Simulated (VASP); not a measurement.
Here is a VASP 6.6.1 calculation.

File INCAR:

```
PREC = Accurate
ENCUT = 400
EDIFF = 1E-6
ISMEAR = 0
SIGMA = 0.04
LREAL = F
LASPH = T
NELM = 120
ALGO = Normal
ISIF = 2
LWAVE = F
LCHARG = F
LDIPOL = T
IDIPOL = 3
DIPOL = 0.5 0.5 0.631
GGA = PS
NBANDS = 20
GGA_COMPAT = F
NELMDL = -8
```

File KPOINTS:

```
Automatic mesh
0
Gamma
  12 12 1
```

POSCAR

```
WSeS
1.0
    3.1764524158      0.0000000000      0.0000000000
   -1.5882262079      2.7508884860      0.0000000000
    0.0000000000      0.0000000000     24.9400000000
S W Se
1 1 1
Direct
    0.0000000000      0.0000000000      0.5669601691
    0.3333333333      0.6666666667      0.6289096008
    0.0000000000      0.0000000000      0.6978095027
```

Potentials or basis: VASP PAW PBE potentials, release 64 (S, W_sv, Se).

Run with:

```bash
$ cat potpaw_PBE.64/S/POTCAR potpaw_PBE.64/W_sv/POTCAR potpaw_PBE.64/Se/POTCAR > POTCAR
$ mpirun -np 1 vasp_std > vasp.out
```

Q: Predict the largest force.

A: 0.059 eV/Å.

Q: Estimate the band gap on the k mesh.

A: 1.77 eV, indirect (least direct gap 1.97 eV).

Forces in eV/Å, atoms in the order of the input:
```
S    0.000  0.000 -0.020
W    0.000  0.000 -0.039
Se   0.000  0.000  0.059
```

Caveat: the PAW data sets were made with another functional, which shifts forces and pressure a little; spin-orbit coupling is left out, which moves the levels of the heavy elements.

Run time: the PBEsol single point behind this (3 atoms in its input) needed 57 s of wall time on one MPI rank of Intel Xeon 6975P-C (Granite Rapids). The host was shared with other jobs, which can slow a run.
